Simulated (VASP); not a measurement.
Wanted: the native input for a VASP 6.6.1 run.

```
Task                   : relaxation of cell and atoms
Functional             : PBEsol
Potentials or basis    : VASP PAW PBE potentials, release 64 (Tl_d)
Cutoff                 : 500 eV
k mesh                 : 6 × 6 × 3
Occupations            : gaussian, width 0.1 eV
Spin                   : no spin polarisation
Dipole correction      : no
Further INCAR settings : ALGO = Normal; EDIFF = 1e-07; IBRION = 2; EDIFFG = -0.01; NSW = 60; ISIF = 3
```

The structure of Tl lies in POSCAR:

```
Tl
1.0
    3.4560000000      0.0000000000      0.0000000000
   -1.7280000000      2.9929838000      0.0000000000
    0.0000000000      0.0000000000      5.5250000000
Tl
2
Direct
    0.3333333328      0.6666666656      0.2500000000
    0.6666666672      0.3333333344      0.7500000000
```

One way to write it, as run:

INCAR

```
SYSTEM = Tl
PREC = Accurate ; ENCUT = 500
EDIFF = 1E-7 ; ISMEAR = 0
SIGMA = 0.1 ; LREAL = .False.
LASPH = .True. ; NELM = 120
ALGO = Normal ; ISIF = 3
LWAVE = .False. ; LCHARG = .False.
GGA = PS ; IBRION = 2
NSW = 60 ; EDIFFG = -0.01
GGA_COMPAT = .False. ; NELMIN = 4
```

KPOINTS

```
Automatic mesh
0
Gamma
  6 6 3
  0 0 0
```

Potentials or basis: VASP PAW PBE potentials, release 64 (Tl_d).

Command:

```console
$ cat potpaw_PBE.64/Tl_d/POTCAR > POTCAR
$ mpirun -np 1 vasp_std > vasp.out
```

It gave:

| Item | Value |
| --- | --- |
| Relaxed volume | 28.52 Å³/atom |
| Relaxed cell | a = 3.494 Å, b = 3.494 Å, c = 5.395 Å, α = 90.00°, β = 90.00°, γ = 120.00° |
| Space group after relaxing (to 0.1 Å) | P6_3/mmc (No. 194) |
| Energy gained by relaxing | 5.2 meV/atom |
| Ionic steps | 5 |
| Pressure after relaxing | 0.0 GPa |
| Band gap on the k mesh | zero (bands 13 and 14 overlap by 2.70 eV) |

Caveat: the k points lie up to 0.39 Å⁻¹ apart in the final cell, too coarse for converged energies and pressures of a metal; the PAW data sets were made with another functional, which shifts forces and pressure a little; spin-orbit coupling is left out, which moves the levels of the heavy elements.

It took 32 s on 1 thread of Intel Xeon 8481C (shared host), peak memory 0.18 GiB.
